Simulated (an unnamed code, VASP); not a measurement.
**CdTe: VASP beside the unnamed code**

Contents of INCAR:

```
SYSTEM = CdTe
ALGO = Normal
EDIFF = 1E-8
ENCUT = 520
GGA = PS
ISIF = 2
ISMEAR = -1
LASPH = .True.
LCHARG = .False.
LEFG = .True.
LREAL = .False.
LWAVE = .False.
NBANDS = 26
NELM = 80
PREC = Accurate
SIGMA = 0.05
```

The input KPOINTS:

```
k-points
0
Gamma
  9 9 6
  0 0 0
```

File POSCAR:

```
CdTe
1.0
    3.0652910000     -3.0946090000      0.0000000000
    3.0652910000      3.0946090000      0.0000000000
    0.0000000000      0.0000000000      5.9079324400
Cd Te
2 2
Direct
    0.2770300000      0.7229700000      0.7500000000
    0.7229700000      0.2770300000      0.2500000000
    0.7661370000      0.2338630000      0.7500000000
    0.2338630000      0.7661370000      0.2500000000
```

Input for the unnamed code:

```yaml
crystal:
  lattice:
    - [3.065291, -3.094609, 0.0]
    - [3.065291, 3.094609, 0.0]
    - [0.0, 0.0, 5.90793244]
  atoms:
    - { symbol: Cd, position: [0.27703, 0.72297, 0.75] }
    - { symbol: Cd, position: [0.72297, 0.27703, 0.25] }
    - { symbol: Te, position: [0.766137, 0.233863, 0.75] }
    - { symbol: Te, position: [0.233863, 0.766137, 0.25] }
kpoints:
  mp_grid: { grid: [9, 9, 6] }
scf:
  occupations: { method: fermi_dirac, width: 0.05 }
hamiltonian:
  xc: pbesol
  pseudopotentials: { kind: all_electron, datasets: crystal }
output:
  forces: true
  stress: true
  eigenvalues: true
  efg: { contact_densities: true }
```

Change from the starting cell: zz strain of -3 %, crystal datasets.

Alike in both runs: task electric field gradients; functional PBEsol; k mesh 9 × 9 × 6; occupations fermi-dirac, width 0.05 eV; no spin polarisation.

```csv
,VASP,unnamed code
version,VASP 6.6.1,unnamed code
potentials or method,"VASP PAW PBE potentials, release 64 (Cd, Te), cutoff 520 eV","all-electron PAW with datasets made for the crystal, scalar-relativistic"
```

The unnamed code gave:

| Quantity | Value |
| --- | --- |
| pressure (GPa) | -1.8 |
| traceless stress, the component that is largest in VASP (GPa) | 1.37 |
| rms of the force components (eV/Å) | 0.011 |
| size of Vzz on the site where it differs most (V/Å²) | 46.8 |

Q: Estimate VASP's values.

A: Pressure (GPa): -1.6; traceless stress, the component that is largest in VASP (GPa): 1.42; rms of the force components (eV/Å): 0.009; size of Vzz on the site where it differs most (V/Å²): 42.8.

VASP's potentials were made for PBE, not for PBEsol. Atom by atom the forces differ by 0.003 eV/Å (rms over components). The unnamed code ran all-electron here, and VASP with PAW potentials.

Spin-orbit coupling is off throughout.

Time and hardware:

- unnamed code: 27 s of wall time on 1 thread of an Arm Neoverse V1, started by `dft run input.yaml --threads 1 --pin off --max-ram 6144MiB --backend cpu --events-out ev --progress --plain --runs-dir out`.

Each time is that of a single run on a host shared with other jobs, which can slow it. A run may also have computed things that aren't shown. The unnamed code was a development build. These times show the scale of the cost.
